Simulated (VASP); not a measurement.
Write the native input for VASP 6.6.1 that does the following.

- Task: single point
- Functional: r2SCAN
- Potentials or basis: VASP PAW PBE potentials, release 64 (C_h, Si)
- Cutoff: 1430 eV
- k mesh: 12 × 12 × 4
- Occupations: fermi-dirac, width 0.02 eV
- Spin: no spin polarisation
- Dipole correction: no
- Further INCAR settings: ALGO = Normal; EDIFF = 1e-06; NBANDS = 21

SiC2:

```xyz
6
Lattice="2.9233 0.0000 0.0000 -1.4616 2.5316 0.0000 0.0000 0.0000 7.4136" Properties=species:S:1:pos:R:3 pbc="T T T"
C     1.4616    0.8439    3.9792
C     0.0000    1.6878    1.8946
C     0.0000    1.6878    3.4344
C     1.4616    0.8439    5.5190
Si    0.0000    0.0000    6.2194
Si    0.0000    0.0000    1.1943
```

These files were run (other wordings do the same):

POSCAR

```
SiC2
1.0
    2.9232701693      0.0000000000      0.0000000000
   -1.4616350847      2.5316262288      0.0000000000
    0.0000000000      0.0000000000      7.4136177446
C Si
4 2
Direct
    0.6666666667      0.3333333333      0.5367424683
    0.3333333333      0.6666666667      0.2555560122
    0.3333333333      0.6666666667      0.4632575317
    0.6666666667      0.3333333333      0.7444439878
    0.0000000000      0.0000000000      0.8389089478
    0.0000000000      0.0000000000      0.1610910522
```

INCAR.step1

```
PREC = Accurate ; ENCUT = 1430
ISMEAR = -1 ; SIGMA = 0.02
LREAL = False ; LASPH = True
NELM = 120 ; NBANDS = 21
GGA = PE ; ALGO = Normal
EDIFF = 1E-5 ; LWAVE = True
LCHARG = False ; GGA_COMPAT = False
```

INCAR.step2

```
PREC = Accurate ; ENCUT = 1430
EDIFF = 1E-6 ; ISMEAR = -1
SIGMA = 0.02 ; LREAL = False
LASPH = True ; NELM = 120
ALGO = Normal ; ISIF = 2
LWAVE = False ; LCHARG = True
METAGGA = R2SCAN ; LMIXTAU = True
LELF = True ; LVHAR = True
NBANDS = 21 ; ISTART = 1
GGA_COMPAT = False
```

KPOINTS

```
Automatic mesh
0
Gamma
  12 12 4
```

Potentials or basis: VASP PAW PBE potentials, release 64 (C_h, Si).

Run with:

```bash
$ cat potpaw_PBE.64/C_h/POTCAR potpaw_PBE.64/Si/POTCAR > POTCAR
$ cp INCAR.step1 INCAR
$ mpirun -np 1 vasp_std > vasp.out
$ cp INCAR.step2 INCAR
$ mpirun -np 1 vasp_std > vasp.out
```

It gave:

| Property | Result |
| --- | --- |
| Pressure | -0.4 GPa |
| Largest force | 0.029 eV/Å |
| Band gap on the k mesh | 0.50 eV (least direct gap 2.56 eV) |

Caveat: the PAW data sets were made with another functional, which shifts forces and pressure a little.

Run time: 8 min on 1 thread of Intel(R) Xeon(R) 6975P-C (Granite Rapids), on a shared host, peak memory 0.56 GiB.
